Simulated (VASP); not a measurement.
# KMgH3N2 (Pnma) in VASP: relaxation of the atoms with PBE

Aim: the relaxation of the atoms of KMgH3N2 with PBE.

All numbers are computed with VASP 6.6.1; they aren't measurements. Logs are shortened: lines on timing, memory, paths and dates and some standing lists are left out, and cuts for length are marked.

**1. The cell of the first run**

Symmetry: Pnma, No. 62, orthorhombic system. Conventional cell: a = 9.350 Å, b = 3.663 Å, c = 9.890 Å, α = 90.00°, β = 90.00°, γ = 90.00°. Within 4.0 Å of K (site symmetry m) lie 13 H at 2.81 to 3.85 Å and 9 N at 2.94 to 3.93 Å and 5 Mg at 3.46 to 3.49 Å and 2 K at 3.66 Å. Mg (site symmetry m) has 4 N at 2.05 to 2.10 Å and 5 H at 2.63 to 2.90 Å and 2 Mg at 2.82 Å within 3.0 Å. H (site symmetry m) has 1 N at 0.98 Å within 1.3 Å. H (site symmetry 1) has 1 N at 1.00 Å within 1.3 Å. N (site symmetry m) has 1 H at 0.98 Å within 1.3 Å. Within 1.3 Å of N (site symmetry m) lie 2 H at 1.00 Å.

**2. Relaxation of the atoms, PBE**

INCAR reads:

```
SYSTEM = KMgH3N2
  PREC = Accurate
  ENCUT = 520
  EDIFF = 1E-6
  ISMEAR = -1
  SIGMA = 0.02
  LREAL = Auto
  LASPH = .True.
  NELM = 100
  ALGO = Normal
  ISIF = 2
  LWAVE = .False.
  LCHARG = .False.
  GGA = PE
  IBRION = 2
  NSW = 80
  EDIFFG = -0.02
  KPAR = 4
```

KPOINTS reads:

```
Automatic mesh
0
Gamma
  3 8 3
  0 0 0
```

POSCAR reads:

```
KMgH3N2
1.0
    9.3497000000      0.0000000000      0.0000000000
    0.0000000000      3.6631000000      0.0000000000
    0.0000000000      0.0000000000      9.8901000000
K Mg H N
4 4 12 8
Direct
    0.2189000000      0.7500000000      0.1540000000
    0.2811000000      0.2500000000      0.6540000000
    0.7189000000      0.7500000000      0.3460000000
    0.7811000000      0.2500000000      0.8460000000
    0.0321000000      0.2500000000      0.3956000000
    0.4679000000      0.7500000000      0.8956000000
    0.5321000000      0.2500000000      0.1044000000
    0.9679000000      0.7500000000      0.6044000000
    0.2276000000      0.7500000000      0.4440000000
    0.2724000000      0.2500000000      0.9440000000
    0.7276000000      0.7500000000      0.0560000000
    0.7724000000      0.2500000000      0.5560000000
    0.4351000000      0.0430000000      0.3570000000
    0.0649000000      0.9570000000      0.8570000000
    0.9351000000      0.4570000000      0.1430000000
    0.5649000000      0.5430000000      0.6430000000
    0.5649000000      0.9570000000      0.6430000000
    0.9351000000      0.0430000000      0.1430000000
    0.0649000000      0.5430000000      0.8570000000
    0.4351000000      0.4570000000      0.3570000000
    0.1238000000      0.7500000000      0.4540000000
    0.3762000000      0.2500000000      0.9540000000
    0.6238000000      0.7500000000      0.0460000000
    0.8762000000      0.2500000000      0.5460000000
    0.4772000000      0.2500000000      0.3048000000
    0.0228000000      0.7500000000      0.8048000000
    0.9772000000      0.2500000000      0.1952000000
    0.5228000000      0.7500000000      0.6952000000
```

Potentials or basis: VASP PAW PBE potentials, release 64 (K_sv, Mg, H, N).

Launch:

```
cat potpaw_PBE.64/K_sv/POTCAR potpaw_PBE.64/Mg/POTCAR potpaw_PBE.64/H/POTCAR potpaw_PBE.64/N/POTCAR > POTCAR
mpirun -np 4 vasp_std > vasp.out
```

OUTCAR:

```text
SYSTEM = KMgH3N2
   PREC = Accurate
   ENCUT = 520
   EDIFF = 1E-6
   ISMEAR = -1
   LREAL = Auto
   LASPH = .True.
   NELM = 100
   ISIF = 2
   GGA = PE
   IBRION = 2
   NSW = 80
   EDIFFG = -0.02

 ion  position               nearest neighbor table
   1  0.219  0.750  0.154-   6 3.46   5 3.48   5 3.48   7 3.49   7 3.49
   2  0.281  0.250  0.654-   5 3.46   6 3.48   6 3.48   8 3.49   8 3.49
   3  0.719  0.750  0.346-   8 3.46   7 3.48   7 3.48   5 3.49   5 3.49
   4  0.781  0.250  0.846-   7 3.46   8 3.48   8 3.48   6 3.49   6 3.49
   5  0.032  0.250  0.396-  27 2.05  24 2.08  21 2.10  21 2.10   8 2.82   8 2.82   2 3.46   1 3.48
                             1 3.48   3 3.49   3 3.49
   6  0.468  0.750  0.896-  28 2.05  23 2.08  22 2.10  22 2.10   7 2.82   7 2.82   1 3.46   2 3.48
                             2 3.48   4 3.49   4 3.49
   7  0.532  0.250  0.104-  25 2.05  22 2.08  23 2.10  23 2.10   6 2.82   6 2.82   4 3.46   3 3.48
                             3 3.48   1 3.49   1 3.49
   8  0.968  0.750  0.604-  26 2.05  21 2.08  24 2.10  24 2.10   5 2.82   5 2.82   3 3.46   4 3.48
                             4 3.48   2 3.49   2 3.49
   9  0.228  0.750  0.444-  21 0.98
  10  0.272  0.250  0.944-  22 0.98
  11  0.728  0.750  0.056-  23 0.98
  12  0.772  0.250  0.556-  24 0.98
  13  0.435  0.043  0.357-  25 1.00
  14  0.065  0.957  0.857-  26 1.00
  15  0.935  0.457  0.143-  27 1.00
  16  0.565  0.543  0.643-  28 1.00
  17  0.565  0.957  0.643-  28 1.00
  18  0.935  0.043  0.143-  27 1.00
  19  0.065  0.543  0.857-  26 1.00
  20  0.435  0.457  0.357-  25 1.00
  21  0.124  0.750  0.454-   9 0.98   8 2.08   5 2.10   5 2.10
  22  0.376  0.250  0.954-  10 0.98   7 2.08   6 2.10   6 2.10
  23  0.624  0.750  0.046-  11 0.98   6 2.08   7 2.10   7 2.10
  24  0.876  0.250  0.546-  12 0.98   5 2.08   8 2.10   8 2.10
  25  0.477  0.250  0.305-  13 1.00  20 1.00   7 2.05
  26  0.023  0.750  0.805-  14 1.00  19 1.00   8 2.05
  27  0.977  0.250  0.195-  15 1.00  18 1.00   5 2.05
  28  0.523  0.750  0.695-  16 1.00  17 1.00   6 2.05

  LATTYP: Found a simple orthorhombic cell.
 ALAT       =     3.6631000000
 B/A-ratio  =     2.5524009719
 C/A-ratio  =     2.6999262919

  Lattice vectors:

 A1 = (   0.0000000000,  -3.6631000000,   0.0000000000)
 A2 = (   9.3497000000,   0.0000000000,   0.0000000000)
 A3 = (   0.0000000000,   0.0000000000,   9.8901000000)

Analysis of symmetry for initial positions (statically):
=====================================================================
 Subroutine PRICEL returns:
 Original cell was already a primitive cell.

 Routine SETGRP: Setting up the symmetry group for a
 simple orthorhombic supercell.

 Subroutine GETGRP returns: Found  8 space group operations
 (whereof  2 operations were pure point group operations)
 out of a pool of  8 trial point group operations.

The static configuration has the point symmetry S_2 .
 The point group associated with its full space group is D_2h.

Analysis of symmetry for dynamics (positions and initial velocities):
=====================================================================
 Subroutine PRICEL returns:
 Original cell was already a primitive cell.

 Routine SETGRP: Setting up the symmetry group for a
 simple orthorhombic supercell.

 Subroutine GETGRP returns: Found  8 space group operations
 (whereof  2 operations were pure point group operations)
 out of a pool of  8 trial point group operations.

The dynamic configuration has the point symmetry S_2 .
 The point group associated with its full space group is D_2h.

 Subroutine INISYM returns: Found  8 space group operations
 (whereof  2 operations are pure point group operations),
 and found     1 'primitive' translations

----------------------------------------------------------------------------------------

                                     Primitive cell

  volume of cell :     338.7249

  direct lattice vectors                    reciprocal lattice vectors
     9.349700000  0.000000000  0.000000000     0.106955303  0.000000000  0.000000000
     0.000000000  3.663100000  0.000000000     0.000000000  0.272992820  0.000000000
     0.000000000  0.000000000  9.890100000     0.000000000  0.000000000  0.101111212

  length of vectors
     9.349700000  3.663100000  9.890100000     0.106955303  0.272992820  0.101111212

  position of ions in fractional coordinates (direct lattice)
     0.218900000  0.750000000  0.154000000
     0.281100000  0.250000000  0.654000000
     0.718900000  0.750000000  0.346000000
     0.781100000  0.250000000  0.846000000
     0.032100000  0.250000000  0.395600000
     0.467900000  0.750000000  0.895600000
[... 20 lines left out ...]
     0.977200000  0.250000000  0.195200000
     0.522800000  0.750000000  0.695200000

  ion indices of the primitive-cell ions
   primitive index   ion index
                 1           1
                 2           2
                 3           3
                 4           4
                 5           5
                 6           6
[... 20 lines left out ...]
                27          27
                28          28

----------------------------------------------------------------------------------------

 KPOINTS: Automatic mesh

Automatic generation of k-mesh.
 Grid dimensions read from file:
 generate k-points for:    3    8    3

 Generating k-lattice:

  Cartesian coordinates                     Fractional coordinates (reciprocal lattice)
     0.035651768  0.000000000  0.000000000     0.333333333  0.000000000  0.000000000
     0.000000000  0.034124103  0.000000000     0.000000000  0.125000000  0.000000000
     0.000000000  0.000000000  0.033703737     0.000000000  0.000000000  0.333333333

  Length of vectors
     0.035651768  0.034124103  0.033703737

  Shift w.r.t. Gamma in fractional coordinates (k-lattice)
     0.000000000  0.000000000  0.000000000

 Subroutine IBZKPT returns following result:
 ===========================================

 Found     20 irreducible k-points:

 Following reciprocal coordinates:
            Coordinates               Weight
  0.000000  0.000000  0.000000      1.000000
  0.333333  0.000000  0.000000      2.000000
  0.000000  0.125000  0.000000      2.000000
  0.333333  0.125000  0.000000      4.000000
  0.000000  0.250000  0.000000      2.000000
  0.333333  0.250000  0.000000      4.000000
[... 12 lines left out ...]
  0.000000  0.500000  0.333333      2.000000
  0.333333  0.500000  0.333333      4.000000
   k-points           NKPTS =     20   k-points in BZ     NKDIM =     20   number of bands    NBANDS=     63
   number of dos      NEDOS =    301   number of ions     NIONS =     28
   total plane-waves  NPLWV = 156800
   dimension x,y,z NGX =    70 NGY =   28 NGZ =   80
   dimension x,y,z NGXF=   140 NGYF=   56 NGZF=  160
   ions per type =               4   4  12   8
   NGX,Y,Z   is equivalent  to a cutoff of  12.45, 12.71, 13.45 a.u.
   NGXF,Y,Z  is equivalent  to a cutoff of  24.89, 25.42, 26.89 a.u.
 SYSTEM =  KMgH3N2
   PREC   = accura    normal or accurate (medium, high low for compatibility)
   ISTART =      0    job   : 0-new  1-cont  2-samecut
   ICHARG =      2    charge: 1-file 2-atom 10-const
   ISPIN  =      1    spin polarized calculation?
   LNONCOLLINEAR =      F non collinear calculations
   LSORBIT =      F    spin-orbit coupling
   LASPH  =      T    aspherical Exc in radial PAW
   ENCUT  =  520.0 eV  38.22 Ry    6.18 a.u.  17.38  6.81 18.39*2*pi/ulx,y,z
   NELM   =    100;   NELMIN=  2; NELMDL= -5     # of ELM steps
   EDIFF  = 0.1E-05   stopping-criterion for ELM
   LREAL  =      T    real-space projection
   EDIFFG = -.2E-01   stopping-criterion for IOM
   NSW    =     80    number of steps for IOM
   IBRION =      2    ionic relax: 0-MD 1-quasi-New 2-CG
   NFREE  =      1    steps in history (QN), initial steepest desc. (CG)
   ISIF   =      2    stress and relaxation
   ISYM   =      2    0-nonsym 1-usesym 2-fastsym
   POTIM  = 0.5000    time-step for ionic-motion
   TEBEG  =    0.0;   TEEND  =   0.0 temperature during run
   PSTRESS=    0.0 pullay stress
   NELECT =      96.0000    total number of electrons
   NUPDOWN=      -1.0000    fix difference up-down
   EMIN   =  10.00;   EMAX   =-10.00  energy-range for DOS
   EFERMI =   0.00;   METHOD = LEGACY
   ISMEAR =    -1;   SIGMA  =   0.02  broadening in eV -4-tet -1-fermi 0-gaus
   EFERMI_NEDOS =   21; number of points for ismear=-14 and -15
   IALGO  =     38    algorithm
   IMIX   =      4    mixing-type and parameters
     AMIX     =   0.40;   BMIX     =  1.00
     AMIX_MAG =   1.60;   BMIX_MAG =  1.00
  volume/ion in A,a.u.               =      12.10        81.64
  Fermi-wavevector in a.u.,A,eV,Ry     =   1.075349  2.032115 15.733450  1.156376
  Thomas-Fermi vector in A             =   2.211203
   LORBIT       =      0    0 simple, 1 ext, 2 COOP (PROOUT), +10 PAW based schemes
   GGA     = PE    functional components
   LHFCALC =     F    Hartree Fock is set to
   AEXX    =    0.0000 exact exchange contribution
   IVDW    =     0    specifies the selected vdW correction
   LEPSILON=     F    determine dielectric tensor
   LRPA    =     F    only Hartree local field effects (RPA)
 conjugate gradient relaxation of ions
 non-spin polarized calculation
  energy-cutoff  :      520.00
  volume of cell :      338.72
 maximum number of plane-waves:      9152
 NGX is ok and might be reduce to    70
   NGX = 35   NGY = 13   NGZ = 37

--------------------------------------- Ionic step        1  -------------------------------------------

 number of electron      95.9999989 magnetization

 Free energy of the ion-electron system (eV)
  ---------------------------------------------------
  ext. energy  EPLUGINS =         0.00000000
  ---------------------------------------------------
  free energy    TOTEN  =      -130.92533367 eV

  energy without entropy =     -130.92533367  energy(sigma->0) =     -130.92533367

------------------------ aborting loop because EDIFF is reached ----------------------------------------

  FORCE on cell =-STRESS in cart. coord.  units (eV):
  Direction    XX          YY          ZZ          XY          YZ          ZX
  --------------------------------------------------------------------------------------
  -------------------------------------------------------------------------------------
  Total       12.4032376      8.7941184      5.5412996     -0.0000000      0.0000000      0.0000000
  in kB       58.6676255     41.5964009     26.2104862     -0.0000000      0.0000000      0.0000000
  external PRESSURE =      42.1581709 kB  Pullay stress =       0.0000000 kB
[... 167 lines left out ...]
  FREE ENERGIE OF THE ION-ELECTRON SYSTEM (eV)
  ---------------------------------------------------
  free  energy   TOTEN  =      -131.2594374309 eV

  energy  without entropy=     -131.2594374309  energy(sigma->0) =     -131.25943743

[... ionic steps 4 to 22 ...]

--------------------------------------- Ionic step       23  -------------------------------------------

 number of electron      95.9999988 magnetization

------------------------ aborting loop because EDIFF is reached ----------------------------------------
[... 119 lines left out ...]
--------------------------------------- Ionic step       25  -------------------------------------------

 number of electron      95.9999988 magnetization

 Free energy of the ion-electron system (eV)
  ---------------------------------------------------
  ext. energy  EPLUGINS =         0.00000000
  ---------------------------------------------------
  free energy    TOTEN  =      -131.37771329 eV

  energy without entropy =     -131.37771329  energy(sigma->0) =     -131.37771329

 E-fermi :   1.0979     XC(G=0):  -8.4405

 val. band max:        0.6272107570   @ k =   0.0000   0.0000   0.0000
 cond. band min:       2.4539353788   @ k =   0.0000   0.0000   0.0000
 fundamental gap:      1.8267246218
 Fermi energy:         1.0978516756

 k-point     1 :       0.0000    0.0000    0.0000
  band No.  band energies     occupation
      1     -28.9642      2.00000
      2     -28.9629      2.00000
      3     -28.9628      2.00000
      4     -28.9621      2.00000
      5     -14.9393      2.00000
      6     -14.8812      2.00000
[... 1249 lines left out ...]
     59       6.5777      0.00000
     60       6.5777      0.00000
 [bands above 60 left out]

------------------------ aborting loop because EDIFF is reached ----------------------------------------

  FORCE on cell =-STRESS in cart. coord.  units (eV):
  Direction    XX          YY          ZZ          XY          YZ          ZX
  --------------------------------------------------------------------------------------
  -------------------------------------------------------------------------------------
  Total        1.6128939      1.9914622      1.5308110      0.0000000      0.0000000      0.0000000
  in kB        7.6290287      9.4196662      7.2407746      0.0000000      0.0000000      0.0000000
  external PRESSURE =       8.0964898 kB  Pullay stress =       0.0000000 kB
[... 43 lines left out ...]
  FREE ENERGIE OF THE ION-ELECTRON SYSTEM (eV)
  ---------------------------------------------------
  free  energy   TOTEN  =      -131.3777132897 eV

  energy  without entropy=     -131.3777132896  energy(sigma->0) =     -131.37771329

 reached required accuracy - stopping structural energy minimisation
```

Wall time 23 min (4 MPI ranks of AMD EPYC 9R45 (Zen 5), shared host); peak memory 0.6 GiB.

What came out:

* Free energy: -131.3777 eV
* Energy gained by relaxing: 16.2 meV/atom
* Ionic steps: 25
* Pressure after relaxing: 0.8 GPa
* Largest force after relaxing: 0.019 eV/Å
* Band gap on the k mesh: 1.83 eV

Forces on the atoms (eV/Å):
```
K   -0.001  0.000 -0.001
K    0.001  0.000 -0.001
K   -0.001  0.000  0.001
K    0.001  0.000  0.001
Mg   0.008  0.000  0.000
Mg  -0.008  0.000  0.000
Mg   0.008  0.000  0.000
Mg  -0.008  0.000  0.000
H   -0.001  0.000  0.019
H    0.001  0.000  0.019
H   -0.001  0.000 -0.019
H    0.001  0.000 -0.019
H    0.012 -0.004  0.003
H   -0.012  0.004  0.003
H    0.012  0.004 -0.003
H   -0.012 -0.004 -0.003
H   -0.012  0.004 -0.003
H    0.012 -0.004 -0.003
H   -0.012 -0.004  0.003
H    0.012  0.004  0.003
N   -0.002  0.000 -0.006
N    0.002  0.000 -0.006
N   -0.002  0.000  0.006
N    0.002  0.000  0.006
N   -0.007  0.000 -0.016
N    0.007  0.000 -0.016
N   -0.007  0.000  0.016
N    0.007  0.000  0.016
```

Stress tensor (GPa, compression positive):
```
0.76 0.00 0.00
0.00 0.94 0.00
0.00 0.00 0.72
```

Step by step:
```
step  energy change (eV)  largest force (eV/Å)  pressure (GPa)
   1              0.0000                2.4461            4.22
   2              2.0639                5.0011           -1.93
   3             -0.3341                0.5249            2.04
   4             -0.3346                0.4813            2.10
   5             -0.4136                0.5147            1.35
   6             -0.4171                0.5536            1.16
   7             -0.4147                0.6690            1.24
   8             -0.4379                0.1281            1.19
   9             -0.4429                0.0643            1.11
  10             -0.4467                0.0668            0.96
  11             -0.4486                0.0502            0.96
  12             -0.4491                0.1175            0.96
  13             -0.4499                0.0595            0.90
  14             -0.4502                0.0395            0.86
  15             -0.4502                0.0434            0.85
  16             -0.4504                0.0406            0.85
  17             -0.4509                0.0332            0.83
  18             -0.4515                0.0487            0.80
  19             -0.4515                0.0956            0.75
  20             -0.4517                0.0714            0.77
  21             -0.4519                0.0552            0.78
  22             -0.4522                0.0207            0.80
  23             -0.4522                0.0210            0.81
  24             -0.4523                0.0206            0.81
  25             -0.4524                0.0192            0.81
```

Final structure:
```
K Mg H N
1.0
     9.34970    0.00000    0.00000
     0.00000    3.66310    0.00000
     0.00000    0.00000    9.89010
K Mg H N
4 4 12 8
Direct
  0.21917 0.75000 0.15582
  0.28083 0.25000 0.65582
  0.71917 0.75000 0.34418
  0.78083 0.25000 0.84418
  0.03249 0.25000 0.39440
  0.46751 0.75000 0.89440
  0.53249 0.25000 0.10560
  0.96751 0.75000 0.60560
  0.23351 0.75000 0.44619
  0.26649 0.25000 0.94619
  0.73351 0.75000 0.05381
  0.76649 0.25000 0.55381
  0.43382 0.03184 0.35832
  0.06618 0.96816 0.85832
  0.93382 0.46816 0.14168
  0.56618 0.53184 0.64168
  0.56618 0.96816 0.64168
  0.93382 0.03184 0.14168
  0.06618 0.53184 0.85832
  0.43382 0.46816 0.35832
  0.12372 0.75000 0.45229
  0.37628 0.25000 0.95229
  0.62372 0.75000 0.04771
  0.87628 0.25000 0.54771
  0.47919 0.25000 0.30957
  0.02081 0.75000 0.80957
  0.97919 0.25000 0.19043
  0.52081 0.75000 0.69043
```

Levels at points of the mesh, in eV from the valence-band top:
```tsv
k point	band 45	band 46	band 47	band 48	band 49	band 50	band 51	band 52
(0.00, 0.00, 0.00)	-0.50	-0.44	-0.04	0.00	1.83	3.31	3.89	3.99
(0.00, 0.50, 0.00)	-0.53	-0.53	-0.46	-0.46	4.48	4.48	4.70	4.70
```

A k mesh can miss the band edges.
